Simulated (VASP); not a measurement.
## Li: single point with PBEsol

Li:

```
Li
1.0
    -1.71966    1.71966    1.71966
     1.71966   -1.71966    1.71966
     1.71966    1.71966   -1.71966
Li
1
Direct
  0.00000 0.00000 0.00000
```

```json
{"Program": "VASP 6.6.1", "Task": "single point", "Functional": "PBEsol", "Potentials or basis": "VASP PAW PBE potentials, release 64 (Li_sv)", "Cutoff": "750 eV", "k mesh": "8 × 8 × 8", "Occupations": "gaussian, width 0.1 eV", "Spin": "no spin polarisation"}
```

```
Pressure               : -0.1 GPa
Band gap on the k mesh : zero (an odd number of electrons rules out a gap without spin polarisation)
```

Levels at points of the mesh, in eV from the Fermi level:
| k point | band 1 | band 2 | band 3 | band 4 | band 5 | band 6 |
| --- | --- | --- | --- | --- | --- | --- |
| (0.00, 0.00, 0.00) | -45.95 | -3.60 | 14.56 | 14.56 | 14.56 | 19.27 |
| (0.50, 0.00, 0.00) | -45.93 | 0.20 | 3.20 | 10.31 | 11.78 | 13.55 |
| (0.50, 0.50, 0.50) | -45.92 | 5.47 | 5.47 | 5.47 | 7.71 | 7.71 |

Wall time 7.2 s on 1 thread of Intel Xeon 8481C, with other jobs on the host, peak memory 0.14 GiB.

Caveat: the PAW data sets were made with another functional, which shifts forces and pressure a little.
